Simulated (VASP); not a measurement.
# NbInS4 (P-6m2) in VASP: single point with PBE

Aim: the single point of NbInS4 with PBE.

Everything below comes from runs of VASP 6.6.1. Logs are shortened: lines on timing, memory, paths and dates and some standing lists are left out, and cuts for length are marked.

## (1) The cell of the first run

Symmetry: P-6m2, No. 187, hexagonal system. The conventional cell has a = 5.763 Å, b = 5.763 Å, c = 4.709 Å, α = 90.00°, β = 90.00°, γ = 120.00°. Within 4.4 Å of Nb (site symmetry -6m2) lie 3 In at 3.33 Å and 15 S at 3.33 to 3.72 Å. In (site symmetry -6m2) has 9 S at 2.90 to 3.33 Å and 3 Nb at 3.33 Å within 3.8 Å. Within 3.8 Å of S (site symmetry -6m2) lie 6 S at 2.86 Å and 3 In at 3.33 Å and 3 Nb at 3.33 Å. S (site symmetry mm2) has 6 S at 2.82 to 2.94 Å and 2 In at 2.90 Å and 4 Nb at 3.72 Å within 3.8 Å.

The cell was generated, and may not be a known phase.

## (2) Single point, PBE

File INCAR:

```
PREC = Accurate ; ENCUT = 500
EDIFF = 1E-6 ; ISMEAR = 0
SIGMA = 0.1 ; LREAL = False
LASPH = True ; NELM = 120
ALGO = Normal ; ISIF = 2
LWAVE = False ; LCHARG = True
GGA = PE ; LELF = True
LVHAR = True ; NBANDS = 34
GGA_COMPAT = False
```

File KPOINTS:

```
Automatic mesh
0
Gamma
  3 3 4
```

File POSCAR:

```
NbInS4
1.0
    5.7629520900      0.0000000000      0.0000000000
   -2.8814760400      4.9908629100      0.0000000000
    0.0000000000      0.0000000000      4.7089266200
Nb In S
1 1 4
Direct
    0.6666666700      0.3333333300      0.0000000000
    0.0000000000      0.0000000000      0.0000000000
    0.3333333300      0.6666666700      0.0000000000
    0.6595750800      0.8297875400      0.5000000000
    0.1702124600      0.8297875400      0.5000000000
    0.1702124600      0.3404249200      0.5000000000
```

Potentials or basis: VASP PAW PBE potentials, release 64 (Nb_sv, In_d, S).

Run with:

```console
$ cat potpaw_PBE.64/Nb_sv/POTCAR potpaw_PBE.64/In_d/POTCAR potpaw_PBE.64/S/POTCAR > POTCAR
$ mpirun -np 1 vasp_std > vasp.out
```

OUTCAR:

```text
PREC = Accurate
   ENCUT = 500
   EDIFF = 1E-6
   ISMEAR = 0
   LREAL = False
   LASPH = True
   NELM = 120
   ISIF = 2
   GGA = PE

 ion  position               nearest neighbor table
   1  0.667  0.333  0.000-   2 3.33   2 3.33   2 3.33
   2  0.000  0.000  0.000-   5 2.90   5 2.90   6 2.90   6 2.90   4 2.90   4 2.90   1 3.33   3 3.33
                             3 3.33   1 3.33   1 3.33   3 3.33
   3  0.333  0.667  0.000-   2 3.33   2 3.33   2 3.33
   4  0.660  0.830  0.500-   2 2.90   2 2.90
   5  0.170  0.830  0.500-   2 2.90   2 2.90
   6  0.170  0.340  0.500-   2 2.90   2 2.90

  LATTYP: Found a hexagonal cell.
 ALAT       =     5.7629520900
 C/A-ratio  =     0.8171032045

  Lattice vectors:

 A1 = (   5.7629520900,   0.0000000000,   0.0000000000)
 A2 = (  -2.8814760400,   4.9908629100,   0.0000000000)
 A3 = (   0.0000000000,   0.0000000000,   4.7089266200)

Analysis of symmetry for initial positions (statically):
=====================================================================
 Subroutine PRICEL returns:
 Original cell was already a primitive cell.

 Routine SETGRP: Setting up the symmetry group for a
 hexagonal supercell.

 Subroutine GETGRP returns: Found 12 space group operations
 (whereof 12 operations were pure point group operations)
 out of a pool of 24 trial point group operations.

The static configuration has the point symmetry D_3h.

Analysis of symmetry for dynamics (positions and initial velocities):
=====================================================================
 Subroutine PRICEL returns:
 Original cell was already a primitive cell.

 Routine SETGRP: Setting up the symmetry group for a
 hexagonal supercell.

 Subroutine GETGRP returns: Found 12 space group operations
 (whereof 12 operations were pure point group operations)
 out of a pool of 24 trial point group operations.

The dynamic configuration has the point symmetry D_3h.

 Subroutine INISYM returns: Found 12 space group operations
 (whereof 12 operations are pure point group operations),
 and found     1 'primitive' translations

----------------------------------------------------------------------------------------

                                     Primitive cell

  volume of cell :     135.4386

  direct lattice vectors                    reciprocal lattice vectors
     5.762952090  0.000000000  0.000000000     0.173522178  0.100183076  0.000000000
    -2.881476040  4.990862910  0.000000000     0.000000000  0.200366153  0.000000000
     0.000000000  0.000000000  4.708926620     0.000000000  0.000000000  0.212362621

  length of vectors
     5.762952090  5.762952087  4.708926620     0.200366153  0.200366153  0.212362621

  position of ions in fractional coordinates (direct lattice)
     0.666666670  0.333333330  0.000000000
     0.000000000  0.000000000  0.000000000
     0.333333330  0.666666670  0.000000000
     0.659575080  0.829787540  0.500000000
     0.170212460  0.829787540  0.500000000
     0.170212460  0.340424920  0.500000000

  ion indices of the primitive-cell ions
   primitive index   ion index
                 1           1
                 2           2
                 3           3
                 4           4
                 5           5
                 6           6

----------------------------------------------------------------------------------------

 KPOINTS: Automatic mesh

Automatic generation of k-mesh.
 Grid dimensions read from file:
 generate k-points for:    3    3    4

 Generating k-lattice:

  Cartesian coordinates                     Fractional coordinates (reciprocal lattice)
     0.057840726  0.033394359  0.000000000     0.333333333 -0.000000000  0.000000000
     0.000000000  0.066788718  0.000000000     0.000000000  0.333333333  0.000000000
     0.000000000  0.000000000  0.053090655     0.000000000  0.000000000  0.250000000

  Length of vectors
     0.066788718  0.066788718  0.053090655

  Shift w.r.t. Gamma in fractional coordinates (k-lattice)
     0.000000000  0.000000000  0.000000000

 Subroutine IBZKPT returns following result:
 ===========================================

 Found      9 irreducible k-points:

 Following reciprocal coordinates:
            Coordinates               Weight
  0.000000  0.000000  0.000000      1.000000
  0.333333  0.000000  0.000000      6.000000
  0.333333  0.333333  0.000000      2.000000
  0.000000  0.000000  0.250000      2.000000
  0.333333  0.000000  0.250000     12.000000
  0.333333  0.333333  0.250000      4.000000
  0.000000  0.000000  0.500000      1.000000
  0.333333  0.000000  0.500000      6.000000
  0.333333  0.333333  0.500000      2.000000
   k-points           NKPTS =      9   k-points in BZ     NKDIM =      9   number of bands    NBANDS=     34
   number of dos      NEDOS =    301   number of ions     NIONS =      6
   total plane-waves  NPLWV =  63504
   dimension x,y,z NGX =    42 NGY =   42 NGZ =   36
   dimension x,y,z NGXF=    84 NGYF=   84 NGZF=   72
   ions per type =               1   1   4
   NGX,Y,Z   is equivalent  to a cutoff of  12.12, 12.12, 12.71 a.u.
   NGXF,Y,Z  is equivalent  to a cutoff of  24.23, 24.23, 25.42 a.u.
 SYSTEM =  unknown system
   PREC   = accura    normal or accurate (medium, high low for compatibility)
   ISTART =      0    job   : 0-new  1-cont  2-samecut
   ICHARG =      2    charge: 1-file 2-atom 10-const
   ISPIN  =      1    spin polarized calculation?
   LNONCOLLINEAR =      F non collinear calculations
   LSORBIT =      F    spin-orbit coupling
   LASPH  =      T    aspherical Exc in radial PAW
   ENCUT  =  500.0 eV  36.75 Ry    6.06 a.u.  10.51 10.51  8.59*2*pi/ulx,y,z
   NELM   =    120;   NELMIN=  2; NELMDL= -5     # of ELM steps
   EDIFF  = 0.1E-05   stopping-criterion for ELM
   LREAL  =      F    real-space projection
   EDIFFG = 0.1E-04   stopping-criterion for IOM
   NSW    =      0    number of steps for IOM
   IBRION =     -1    ionic relax: 0-MD 1-quasi-New 2-CG
   NFREE  =      0    steps in history (QN), initial steepest desc. (CG)
   ISIF   =      2    stress and relaxation
   ISYM   =      2    0-nonsym 1-usesym 2-fastsym
   POTIM  = 0.5000    time-step for ionic-motion
   TEBEG  =    0.0;   TEEND  =   0.0 temperature during run
   PSTRESS=    0.0 pullay stress
   NELECT =      50.0000    total number of electrons
   NUPDOWN=      -1.0000    fix difference up-down
   EMIN   =  10.00;   EMAX   =-10.00  energy-range for DOS
   EFERMI =   0.00;   METHOD = LEGACY
   ISMEAR =     0;   SIGMA  =   0.10  broadening in eV -4-tet -1-fermi 0-gaus
   EFERMI_NEDOS =   21; number of points for ismear=-14 and -15
   IALGO  =     38    algorithm
   IMIX   =      4    mixing-type and parameters
     AMIX     =   0.40;   BMIX     =  1.00
     AMIX_MAG =   1.60;   BMIX_MAG =  1.00
  volume/ion in A,a.u.               =      22.57       152.33
  Fermi-wavevector in a.u.,A,eV,Ry     =   1.174403  2.219301 18.765474  1.379223
  Thomas-Fermi vector in A             =   2.310801
   LORBIT       =      0    0 simple, 1 ext, 2 COOP (PROOUT), +10 PAW based schemes
   GGA     = PE    functional components
   LHFCALC =     F    Hartree Fock is set to
   AEXX    =    0.0000 exact exchange contribution
   IVDW    =     0    specifies the selected vdW correction
   LEPSILON=     F    determine dielectric tensor
   LRPA    =     F    only Hartree local field effects (RPA)
 non-spin polarized calculation
 Gauss-broadening in eV      SIGMA  =   0.10
  energy-cutoff  :      500.00
  volume of cell :      135.44
 maximum number of plane-waves:      3458
 NGX is ok and might be reduce to    42

 number of electron      50.0000013 magnetization

 Free energy of the ion-electron system (eV)
  ---------------------------------------------------
  ext. energy  EPLUGINS =         0.00000000
  ---------------------------------------------------
  free energy    TOTEN  =       -22.02349040 eV

  energy without entropy =      -21.97755334  energy(sigma->0) =      -22.00052187

 E-fermi :   5.7466     XC(G=0):  -9.9854

 val. band max:        5.7350843327   @ k =   0.0000   0.0000   0.2500
 cond. band min:       5.8061504430   @ k =   0.3333   0.0000   0.2500
 fundamental gap:      0.0710661103
 Fermi energy:         5.7466487820

 k-point     1 :       0.0000    0.0000    0.0000
  band No.  band energies     occupation
      1     -50.3798      2.00000
      2     -26.4584      2.00000
      3     -26.3438      2.00000
      4     -26.3438      2.00000
      5      -8.9833      2.00000
      6      -8.4157      2.00000
[... 26 lines left out ...]
     33       9.0805      0.00000
     34       9.0805      0.00000

 k-point     2 :       0.3333    0.0000    0.0000
  band No.  band energies     occupation
      1     -50.3798      2.00000
      2     -26.4584      2.00000
      3     -26.3441      2.00000
      4     -26.3438      2.00000
      5      -8.7502      2.00000
      6      -8.4757      2.00000
[... 26 lines left out ...]
     33       9.9877      0.00000
     34      10.4057      0.00000

 k-point     3 :       0.3333    0.3333    0.0000
  band No.  band energies     occupation
      1     -50.3798      2.00000
      2     -26.4584      2.00000
      3     -26.3441      2.00000
      4     -26.3440      2.00000
      5      -8.5814      2.00000
      6      -8.5450      2.00000
[... 26 lines left out ...]
     33       8.2211      0.00000
     34      10.8980      0.00000
[... 149 lines left out ...]
 k-point     8 :       0.3333    0.0000    0.5000
  band No.  band energies     occupation
      1     -50.3798      2.00000
      2     -26.4611      2.00000
      3     -26.3439      2.00000
      4     -26.3436      2.00000
      5      -8.5387      2.00000
      6      -8.4767      2.00000
[... 26 lines left out ...]
     33       9.4592      0.00000
     34       9.5806      0.00000

 k-point     9 :       0.3333    0.3333    0.5000
  band No.  band energies     occupation
      1     -50.3798      2.00000
      2     -26.4611      2.00000
      3     -26.3438      2.00000
      4     -26.3438      2.00000
      5      -8.5523      2.00000
      6      -8.4797      2.00000
[... 26 lines left out ...]
     33       8.7038      0.00000
     34      10.6044      0.00000

------------------------ aborting loop because EDIFF is reached ----------------------------------------

  FORCE on cell =-STRESS in cart. coord.  units (eV):
  Direction    XX          YY          ZZ          XY          YZ          ZX
  --------------------------------------------------------------------------------------
  -------------------------------------------------------------------------------------
  Total       -8.2990884     -8.2990884     -3.5221734     -0.0000000      0.0000000      0.0000000
  in kB      -98.1744330    -98.1744330    -41.6657053     -0.0000001      0.0000000      0.0000000
  external PRESSURE =     -79.3381905 kB  Pullay stress =       0.0000000 kB

 VOLUME and BASIS-vectors are now :
 -----------------------------------------------------------------------------
  energy-cutoff  :      500.00
  volume of cell :      135.44
      direct lattice vectors                 reciprocal lattice vectors
     5.762952090  0.000000000  0.000000000     0.173522178  0.100183076  0.000000000
    -2.881476040  4.990862910  0.000000000     0.000000000  0.200366153  0.000000000
     0.000000000  0.000000000  4.708926620     0.000000000  0.000000000  0.212362621

 POSITION                                       TOTAL-FORCE (eV/Angst)
 -----------------------------------------------------------------------------------
      2.88148      1.66362      0.00000        -0.000000      0.000000      0.000000
      0.00000      0.00000      0.00000        -0.000000      0.000000      0.000000
     -0.00000      3.32724      0.00000        -0.000000      0.000000      0.000000
      1.41009      4.14136      2.35446         0.072039      0.041592     -0.000000
     -1.41009      4.14136      2.35446        -0.072039      0.041592     -0.000000
      0.00000      1.69901      2.35446        -0.000000     -0.083184      0.000000
 -----------------------------------------------------------------------------------
    total drift:                               -0.000041      0.000024     -0.000000

  FREE ENERGIE OF THE ION-ELECTRON SYSTEM (eV)
  ---------------------------------------------------
  free  energy   TOTEN  =       -22.0234904044 eV

  energy  without entropy=      -21.9775533447  energy(sigma->0) =      -22.00052187
```

Run time: 59 s. Hardware: 1 thread of Intel Xeon 8481C, shared host; peak memory 0.24 GiB.

Results:

```yaml
Free_energy: -22.0235 eV
Pressure: -7.9 GPa
Largest_force: 0.083 eV/Å
Band_gap_on_the_k_mesh: zero (bands 25 and 26 overlap by 0.55 eV)
```

Forces in eV/Å, atoms in the order of the input:
```
Nb   0.000  0.000  0.000
In   0.000  0.000  0.000
S    0.000  0.000  0.000
S    0.072  0.042  0.000
S   -0.072  0.042  0.000
S    0.000 -0.083  0.000
```

Stress tensor (GPa, compression positive):
```
-9.82  0.00  0.00
 0.00 -9.82  0.00
 0.00  0.00 -4.17
```

Caveat: the k points lie up to 0.42 Å⁻¹ apart, too coarse for converged energies and pressures of a metal; spin-orbit coupling is left out, which moves the levels of the heavy elements.

The gap in the log of VASP goes by the Fermi energy; the results here count the filled bands.